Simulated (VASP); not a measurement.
# Rb (P6_3/mmc) in VASP: a series of runs

Runs on Rb. Level: PBE. Tasks: single point, relaxation of cell and atoms.

Program: VASP 6.6.1. These are calculated values, not measurements. Logs are shortened: lines on timing, memory, paths and dates and some standing lists are left out, and cuts for length are marked.

## 1. The cell of the first run

It takes space group P6_3/mmc (No. 194, hexagonal). Conventional cell: a = 5.055 Å, b = 5.055 Å, c = 8.219 Å, α = 90.00°, β = 90.00°, γ = 120.00°.

This isn't the form of Rb at room conditions, which is bcc.

## 2. Single point, PBE

INCAR

```
SYSTEM = Rb
  PREC = Accurate
  ENCUT = 500
  EDIFF = 1E-6
  ISMEAR = 0
  SIGMA = 0.1
  LREAL = .FALSE.
  LASPH = .TRUE.
  NELM = 120
  ALGO = Normal
  ISIF = 2
  LWAVE = .FALSE.
  LCHARG = .TRUE.
  GGA = PE
  LELF = .TRUE.
  LVHAR = .TRUE.
  NBANDS = 16
  GGA_COMPAT = .FALSE.
```

KPOINTS

```
Automatic mesh
0
G
  12 12 6
  0 0 0
```

POSCAR

```
Rb
1.0
    5.0548034857      0.0000000000      0.0000000000
   -2.5274017428      4.3775882297      0.0000000000
    0.0000000000      0.0000000000      8.2192097964
Rb
2
Direct
    0.3333333333      0.6666666667      0.2500000000
    0.6666666667      0.3333333333      0.7500000000
```

Potentials or basis: VASP PAW PBE potentials, release 64 (Rb_sv).

Started as:

```sh
$ cat potpaw_PBE.64/Rb_sv/POTCAR > POTCAR
$ mpirun -np 1 vasp_std > vasp.out
```

OUTCAR:

```text
SYSTEM = Rb
   PREC = Accurate
   ENCUT = 500
   EDIFF = 1E-6
   ISMEAR = 0
   LREAL = .FALSE.
   LASPH = .TRUE.
   NELM = 120
   ISIF = 2
   GGA = PE

 ion  position               nearest neighbor table
   1  0.333  0.667  0.250-   2 5.04   2 5.04   2 5.04   2 5.04   2 5.04   2 5.04
   2  0.667  0.333  0.750-   1 5.04   1 5.04   1 5.04   1 5.04   1 5.04   1 5.04

  LATTYP: Found a hexagonal cell.
 ALAT       =     5.0548034857
 C/A-ratio  =     1.6260196503

  Lattice vectors:

 A1 = (   5.0548034857,   0.0000000000,   0.0000000000)
 A2 = (  -2.5274017428,   4.3775882297,   0.0000000000)
 A3 = (   0.0000000000,   0.0000000000,   8.2192097964)

Analysis of symmetry for initial positions (statically):
=====================================================================
 Subroutine PRICEL returns:
 Original cell was already a primitive cell.

 Routine SETGRP: Setting up the symmetry group for a
 hexagonal supercell.

 Subroutine GETGRP returns: Found 24 space group operations
 (whereof 12 operations were pure point group operations)
 out of a pool of 24 trial point group operations.

The static configuration has the point symmetry D_3d.
 The point group associated with its full space group is D_6h.

Analysis of symmetry for dynamics (positions and initial velocities):
=====================================================================
 Subroutine PRICEL returns:
 Original cell was already a primitive cell.

 Routine SETGRP: Setting up the symmetry group for a
 hexagonal supercell.

 Subroutine GETGRP returns: Found 24 space group operations
 (whereof 12 operations were pure point group operations)
 out of a pool of 24 trial point group operations.

The dynamic configuration has the point symmetry D_3d.
 The point group associated with its full space group is D_6h.

 Subroutine INISYM returns: Found 24 space group operations
 (whereof 12 operations are pure point group operations),
 and found     1 'primitive' translations

----------------------------------------------------------------------------------------

                                     Primitive cell

  volume of cell :     181.8734

  direct lattice vectors                    reciprocal lattice vectors
     5.054803486  0.000000000  0.000000000     0.197831627  0.114218143  0.000000000
    -2.527401743  4.377588230  0.000000000     0.000000000  0.228436287  0.000000000
     0.000000000  0.000000000  8.219209796     0.000000000  0.000000000  0.121666197

  length of vectors
     5.054803486  5.054803486  8.219209796     0.228436287  0.228436287  0.121666197

  position of ions in fractional coordinates (direct lattice)
     0.333333333  0.666666667  0.250000000
     0.666666667  0.333333333  0.750000000

  ion indices of the primitive-cell ions
   primitive index   ion index
                 1           1
                 2           2

----------------------------------------------------------------------------------------

 KPOINTS: Automatic mesh

Automatic generation of k-mesh.
 Grid dimensions read from file:
 generate k-points for:   12   12    6

 Generating k-lattice:

  Cartesian coordinates                     Fractional coordinates (reciprocal lattice)
     0.016485969  0.009518179  0.000000000     0.083333333  0.000000000  0.000000000
     0.000000000  0.019036357  0.000000000     0.000000000  0.083333333  0.000000000
     0.000000000  0.000000000  0.020277700     0.000000000  0.000000000  0.166666667

  Length of vectors
     0.019036357  0.019036357  0.020277700

  Shift w.r.t. Gamma in fractional coordinates (k-lattice)
     0.000000000  0.000000000  0.000000000

 Subroutine IBZKPT returns following result:
 ===========================================

 Found     76 irreducible k-points:

 Following reciprocal coordinates:
            Coordinates               Weight
  0.000000  0.000000  0.000000      1.000000
  0.083333  0.000000  0.000000      6.000000
  0.166667  0.000000  0.000000      6.000000
  0.250000  0.000000  0.000000      6.000000
  0.333333  0.000000  0.000000      6.000000
  0.416667  0.000000  0.000000      6.000000
[... 16 lines left out ...]
  0.250000  0.000000  0.166667     12.000000
  0.333333  0.000000  0.166667     12.000000
 [... further k-points ...]
   k-points           NKPTS =     76   k-points in BZ     NKDIM =     76   number of bands    NBANDS=     16
   number of dos      NEDOS =    301   number of ions     NIONS =      2
   total plane-waves  NPLWV =  96000
   dimension x,y,z NGX =    40 NGY =   40 NGZ =   60
   dimension x,y,z NGXF=    80 NGYF=   80 NGZF=  120
   ions per type =               2
   NGX,Y,Z   is equivalent  to a cutoff of  13.16, 13.16, 12.14 a.u.
   NGXF,Y,Z  is equivalent  to a cutoff of  26.31, 26.31, 24.27 a.u.
 SYSTEM =  Rb
   PREC   = accura    normal or accurate (medium, high low for compatibility)
   ISTART =      0    job   : 0-new  1-cont  2-samecut
   ICHARG =      2    charge: 1-file 2-atom 10-const
   ISPIN  =      1    spin polarized calculation?
   LNONCOLLINEAR =      F non collinear calculations
   LSORBIT =      F    spin-orbit coupling
   LASPH  =      T    aspherical Exc in radial PAW
   ENCUT  =  500.0 eV  36.75 Ry    6.06 a.u.   9.22  9.22 14.99*2*pi/ulx,y,z
   NELM   =    120;   NELMIN=  2; NELMDL= -5     # of ELM steps
   EDIFF  = 0.1E-05   stopping-criterion for ELM
   LREAL  =      F    real-space projection
   EDIFFG = 0.1E-04   stopping-criterion for IOM
   NSW    =      0    number of steps for IOM
   IBRION =     -1    ionic relax: 0-MD 1-quasi-New 2-CG
   NFREE  =      0    steps in history (QN), initial steepest desc. (CG)
   ISIF   =      2    stress and relaxation
   ISYM   =      2    0-nonsym 1-usesym 2-fastsym
   POTIM  = 0.5000    time-step for ionic-motion
   TEBEG  =    0.0;   TEEND  =   0.0 temperature during run
   PSTRESS=    0.0 pullay stress
   NELECT =      18.0000    total number of electrons
   NUPDOWN=      -1.0000    fix difference up-down
   EMIN   =  10.00;   EMAX   =-10.00  energy-range for DOS
   EFERMI =   0.00;   METHOD = LEGACY
   ISMEAR =     0;   SIGMA  =   0.10  broadening in eV -4-tet -1-fermi 0-gaus
   EFERMI_NEDOS =   21; number of points for ismear=-14 and -15
   IALGO  =     38    algorithm
   IMIX   =      4    mixing-type and parameters
     AMIX     =   0.40;   BMIX     =  1.00
     AMIX_MAG =   1.60;   BMIX_MAG =  1.00
  volume/ion in A,a.u.               =      90.94       613.67
  Fermi-wavevector in a.u.,A,eV,Ry     =   0.757256  1.431006  7.802074  0.573436
  Thomas-Fermi vector in A             =   1.855561
   LORBIT       =      0    0 simple, 1 ext, 2 COOP (PROOUT), +10 PAW based schemes
   GGA     = PE    functional components
   LHFCALC =     F    Hartree Fock is set to
   AEXX    =    0.0000 exact exchange contribution
   IVDW    =     0    specifies the selected vdW correction
   LEPSILON=     F    determine dielectric tensor
   LRPA    =     F    only Hartree local field effects (RPA)
 non-spin polarized calculation
 Gauss-broadening in eV      SIGMA  =   0.10
  energy-cutoff  :      500.00
  volume of cell :      181.87
 maximum number of plane-waves:      4637
 NGX is ok and might be reduce to    40
   NGX = 19   NGY = 19   NGZ = 29

 number of electron      18.0000000 magnetization

 Free energy of the ion-electron system (eV)
  ---------------------------------------------------
  ext. energy  EPLUGINS =         0.00000000
  ---------------------------------------------------
  free energy    TOTEN  =        -1.87963956 eV

  energy without entropy =       -1.87064941  energy(sigma->0) =       -1.87514448

 E-fermi :  -0.0034     XC(G=0):  -5.4668

 val. band max:       -0.0161642825   @ k =   0.1667   0.0000   0.1667
 cond. band min:      -0.0032451052   @ k =   0.3333   0.1667   0.3333
 fundamental gap:      0.0129191773
 Fermi energy:        -0.0033868839

 k-point     1 :       0.0000    0.0000    0.0000
  band No.  band energies     occupation
      1     -28.8824      2.00000
      2     -28.8785      2.00000
      3     -13.0208      2.00000
      4     -12.9394      2.00000
      5     -12.9394      2.00000
      6     -12.9261      2.00000
[... 8 lines left out ...]
     15       3.8847      0.00000
     16       3.8847      0.00000

 k-point     2 :       0.0833    0.0000    0.0000
  band No.  band energies     occupation
      1     -28.8822      2.00000
      2     -28.8784      2.00000
      3     -13.0187      2.00000
      4     -12.9442      2.00000
      5     -12.9410      2.00000
      6     -12.9310      2.00000
[... 8 lines left out ...]
     15       3.7691      0.00000
     16       3.9584      0.00000

 k-point     3 :       0.1667    0.0000    0.0000
  band No.  band energies     occupation
      1     -28.8815      2.00000
      2     -28.8781      2.00000
      3     -13.0126      2.00000
      4     -12.9571      2.00000
      5     -12.9450      2.00000
      6     -12.9443      2.00000
[... 8 lines left out ...]
     15       3.6605      0.00000
     16       3.9665      0.00000

 k-point     4 :       0.2500    0.0000    0.0000
  band No.  band energies     occupation
      1     -28.8807      2.00000
      2     -28.8778      2.00000
      3     -13.0036      2.00000
      4     -12.9749      2.00000
      5     -12.9619      2.00000
      6     -12.9504      2.00000
[... 8 lines left out ...]
     15       3.7432      0.00000
     16       3.8739      0.00000
[... 324 lines left out ...]
 k-point    22 :       0.1667    0.0000    0.1667
  band No.  band energies     occupation
      1     -28.8813      2.00000
      2     -28.8784      2.00000
      3     -13.0080      2.00000
      4     -12.9555      2.00000
      5     -12.9482      2.00000
      6     -12.9439      2.00000
[... 8 lines left out ...]
     15       3.6262      0.00000
     16       3.8937      0.00000

 k-point    23 :       0.2500    0.0000    0.1667
  band No.  band energies     occupation
      1     -28.8805      2.00000
      2     -28.8780      2.00000
      3     -13.0020      2.00000
      4     -12.9717      2.00000
      5     -12.9652      2.00000
      6     -12.9492      2.00000
[... 8 lines left out ...]
     15       3.7099      0.00000
     16       3.8831      0.00000

 k-point    24 :       0.3333    0.0000    0.1667
  band No.  band energies     occupation
      1     -28.8796      2.00000
      2     -28.8776      2.00000
      3     -13.0018      2.00000
      4     -12.9850      2.00000
      5     -12.9778      2.00000
      6     -12.9543      2.00000
[... 8 lines left out ...]
     15       3.5795      0.00000
     16       4.0868      0.00000

 [... further k-points ...]

------------------------ aborting loop because EDIFF is reached ----------------------------------------

  FORCE on cell =-STRESS in cart. coord.  units (eV):
  Direction    XX          YY          ZZ          XY          YZ          ZX
  --------------------------------------------------------------------------------------
  -------------------------------------------------------------------------------------
  Total        0.0127675      0.0127675      0.0170919      0.0000000     -0.0000000      0.0000000
  in kB        0.1124728      0.1124728      0.1505679      0.0000000     -0.0000000      0.0000000
  external PRESSURE =       0.1251712 kB  Pullay stress =       0.0000000 kB

 VOLUME and BASIS-vectors are now :
 -----------------------------------------------------------------------------
  energy-cutoff  :      500.00
  volume of cell :      181.87
      direct lattice vectors                 reciprocal lattice vectors
     5.054803486  0.000000000  0.000000000     0.197831627  0.114218143  0.000000000
    -2.527401743  4.377588230  0.000000000     0.000000000  0.228436287  0.000000000
     0.000000000  0.000000000  8.219209796     0.000000000  0.000000000  0.121666197

 POSITION                                       TOTAL-FORCE (eV/Angst)
 -----------------------------------------------------------------------------------
     -0.00000      2.91839      2.05480        -0.000000     -0.000000      0.000000
      2.52740      1.45920      6.16441         0.000000      0.000000     -0.000000
 -----------------------------------------------------------------------------------
    total drift:                               -0.000000      0.000000     -0.000000

  FREE ENERGIE OF THE ION-ELECTRON SYSTEM (eV)
  ---------------------------------------------------
  free  energy   TOTEN  =        -1.8796395587 eV

  energy  without entropy=       -1.8706494066  energy(sigma->0) =       -1.87514448
```

Wall time 4.9 min (1 thread of Intel Xeon 8259CL, shared host); peak memory 0.39 GiB.

What came out:

| Property | Result |
| --- | --- |
| Free energy | -1.8796 eV |
| Pressure | 0.0 GPa |
| Band gap on the k mesh | zero (bands 9 and 10 overlap by 2.35 eV) |

## 3. Relaxation of cell and atoms, PBE

INCAR

```
ALGO = Normal
EDIFF = 1E-7
EDIFFG = -0.01
ENCUT = 500
GGA = PE
GGA_COMPAT = F
IBRION = 2
ISIF = 3
ISMEAR = 0
LASPH = T
LCHARG = F
LREAL = F
LWAVE = F
NELM = 120
NELMIN = 4
NSW = 80
PREC = Accurate
SIGMA = 0.1
```

KPOINTS

```
k-points
0
Gamma
  12 12 6
```

POSCAR is that of step 2.

Potentials or basis: VASP PAW PBE potentials, release 64 (Rb_sv).

Started as:

```sh
$ cat potpaw_PBE.64/Rb_sv/POTCAR > POTCAR
$ mpirun -np 1 vasp_std > vasp.out
```

Wall time 4.5 min (1 thread of Intel Xeon 8259CL, shared host); peak memory 0.37 GiB.

The run converged. Its results:

- Free energy: -1.8796 eV
- Pressure after relaxing: 0.0 GPa
- Band gap on the k mesh: zero (bands 9 and 10 overlap by 2.35 eV)

Final structure:
```
Rb
1.0
     5.05480    0.00000    0.00000
    -2.52740    4.37759    0.00000
     0.00000    0.00000    8.21921
Rb
2
Direct
  0.33333 0.66667 0.25000
  0.66667 0.33333 0.75000
```

Levels at points of the mesh, in eV from the Fermi level:
```
           k point  band 6  band 7  band 8  band 9  band 10  band 11  band 12  band 13
(0.00, 0.00, 0.00)  -12.92  -12.92  -12.92   -1.96     0.16     0.69     3.48     3.49
(0.50, 0.00, 0.00)  -12.96  -12.94  -12.94    0.05     0.32     1.32     1.57     2.08
(0.00, 0.00, 0.50)  -12.93  -12.93  -12.93   -1.28    -1.28     2.35     2.35     3.51
(0.50, 0.00, 0.50)  -12.95  -12.95  -12.95    0.42     0.42     0.92     0.92     2.54
```
